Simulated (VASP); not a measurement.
Write the native input for VASP 6.6.1 that does the following.

```yaml
Task: single point
Functional: r2SCAN
Potentials_or_basis: VASP PAW PBE potentials, release 64 (Ba_sv)
Cutoff: 550 eV
k_mesh: 6 × 6 × 3
Occupations: fermi-dirac, width 0.05 eV
Spin: no spin polarisation
Dipole_correction: no
Further_INCAR_settings: ALGO = Normal; EDIFF = 1e-06; NBANDS = 17
```

The system is Ba.

```
Ba
1.0
     3.59177   -2.51690    0.00000
     3.59177    2.51690    0.00000
     0.00000    0.00000    7.19005
Ba
2
Direct
  0.74677 0.25323 0.25000
  0.25323 0.74677 0.75000
```

These files were run (other wordings do the same):

POSCAR

```
Ba
1.0
    3.5917700000     -2.5169000000      0.0000000000
    3.5917700000      2.5169000000      0.0000000000
    0.0000000000      0.0000000000      7.1900500000
Ba
2
Direct
    0.7467700000      0.2532300000      0.2500000000
    0.2532300000      0.7467700000      0.7500000000
```

INCAR.step1

```
SYSTEM = Ba
  PREC = Accurate
  ENCUT = 550
  ISMEAR = -1
  SIGMA = 0.05
  LREAL = .False.
  LASPH = .True.
  NELM = 120
  NBANDS = 17
  GGA = PE
  ALGO = Normal
  EDIFF = 1E-5
  LWAVE = .True.
  LCHARG = .False.
  GGA_COMPAT = .False.
```

INCAR.step2

```
SYSTEM = Ba
  PREC = Accurate
  ENCUT = 550
  EDIFF = 1E-6
  ISMEAR = -1
  SIGMA = 0.05
  LREAL = .False.
  LASPH = .True.
  NELM = 120
  ALGO = Normal
  ISIF = 2
  LWAVE = .False.
  LCHARG = .False.
  METAGGA = R2SCAN
  LMIXTAU = .True.
  NBANDS = 17
  ISTART = 1
  GGA_COMPAT = .False.
```

KPOINTS

```
Automatic mesh
0
Gamma
  6 6 3
  0 0 0
```

Potentials or basis: VASP PAW PBE potentials, release 64 (Ba_sv).

Launch:

```bash
$ cat potpaw_PBE.64/Ba_sv/POTCAR > POTCAR
$ cp INCAR.step1 INCAR
$ mpirun -np 1 vasp_std > vasp.out
$ cp INCAR.step2 INCAR
$ mpirun -np 1 vasp_std > vasp.out
```

Results of the run:

```yaml
Pressure: 0.1 GPa
Largest_force: 0.020 eV/Å
Band_gap_on_the_k_mesh: zero (bands 10 and 11 overlap by 0.91 eV)
```

Caveat: the PAW data sets were made with another functional, which shifts forces and pressure a little; spin-orbit coupling is left out, which moves the levels of the heavy elements.

Wall time 3.2 min on 1 thread of Intel(R) Xeon(R) Platinum 8259CL CPU @ 2.50GHz (Skylake/Cascade Lake) (shared host), peak memory 0.3 GiB.
